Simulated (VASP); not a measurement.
Wanted: the native input for a VASP 6.6.1 run.

```
Task                   : single point
Functional             : PBE
Potentials or basis    : VASP PAW PBE potentials, release 64 (Ir)
Cutoff                 : 500 eV
k mesh                 : 15 × 15 × 15
Occupations            : fermi-dirac, width 0.1 eV
Spin                   : no spin polarisation
Dipole correction      : no
Further INCAR settings : ALGO = Normal; EDIFF = 1e-06; NBANDS = 10
```

The structure of Ir lies in POSCAR:

```
Ir
1.0
    0.0000000000      1.9283706667      1.9156000000
    1.9283706667      0.0000000000      1.9156000000
    1.9283706667      1.9283706667      0.0000000000
Ir
1
Direct
    0.0000000000      0.0000000000      0.0000000000
```

These files were run (other wordings do the same):

INCAR

```
PREC     = Accurate       # precision mode
ENCUT    = 500            # plane-wave cutoff, eV
EDIFF    = 1E-6           # SCF threshold, eV
ISMEAR   = -1             # smearing method
SIGMA    = 0.1            # smearing width, eV
LREAL    = F              # projectors in reciprocal space
LASPH    = T              # aspherical terms in the spheres
NELM     = 120            # most SCF steps
ALGO     = Normal         # electronic algorithm
ISIF     = 2              # what is computed and relaxed
LWAVE    = F              # write WAVECAR
LCHARG   = F              # write CHGCAR
GGA      = PE             # functional
NBANDS   = 10             # bands
GGA_COMPAT= F
```

KPOINTS

```
regular mesh
0
Gamma
  15 15 15
```

Potentials or basis: VASP PAW PBE potentials, release 64 (Ir).

Command:

```bash
$ cat potpaw_PBE.64/Ir/POTCAR > POTCAR
$ mpirun -np 1 vasp_std > vasp.out
```

Results of the run:

The pressure is 7.0 GPa and the band gap on the k mesh is zero (an odd number of electrons rules out a gap without spin polarisation).

Caveat: the cell stands under pressure; spin-orbit coupling is left out, which moves the levels of the heavy elements.

Run time: 39 s on 1 thread of Intel(R) Xeon(R) Processor (Emerald Rapids), on a shared host, peak memory 0.16 GiB.
